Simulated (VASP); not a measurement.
A run of VASP 6.6.1 is set up as follows.

The input INCAR:

```
SYSTEM = Cr
PREC     = Accurate       ! precision mode
ENCUT    = 520            ! plane-wave cutoff, eV
EDIFF    = 1E-6           ! SCF threshold, eV
ISMEAR   = -1             ! smearing method
SIGMA    = 0.1            ! smearing width, eV
LREAL    = .FALSE.        ! projectors in reciprocal space
LASPH    = .TRUE.         ! aspherical terms in the spheres
NELM     = 80             ! most SCF steps
ALGO     = Normal         ! electronic algorithm
ISIF     = 2              ! what is computed and relaxed
LWAVE    = .FALSE.        ! write WAVECAR
LCHARG   = .TRUE.         ! write CHGCAR
GGA      = PE             ! functional
LELF     = .TRUE.         ! ELF
LVHAR    = .TRUE.       
NBANDS   = 12             ! bands
```

The input KPOINTS:

```
regular mesh
0
G
  17 17 17
  0 0 0
```

The input POSCAR:

```
Cr
1.0
    0.0000000000      1.8360890474      1.8360890474
    1.8360890474      0.0000000000      1.8360890474
    1.8360890474      1.8360890474      0.0000000000
Cr
1
Direct
    0.0000000000      0.0000000000      0.0000000000
```

Potentials or basis: VASP PAW PBE potentials, release 64 (Cr_pv).

Command:

```bash
$ cat potpaw_PBE.64/Cr_pv/POTCAR > POTCAR
$ mpirun -np 1 vasp_std > vasp.out
```

Task: Estimate the band gap on the k mesh.

Result: Zero (band 6 reaches 12.13 eV, above the bottom of band 7 at 9.38 eV).

Task: Predict the pressure.

Result: -9.0 GPa.

Caveat: the run has no spin polarisation. Spin polarisation is off, so any magnetic state and its effect on volume and gap are missing.

Time and hardware: the PBE single point behind this took 18 s (wall time) on one MPI rank of Intel Xeon 6975P-C. The host was shared with other jobs.
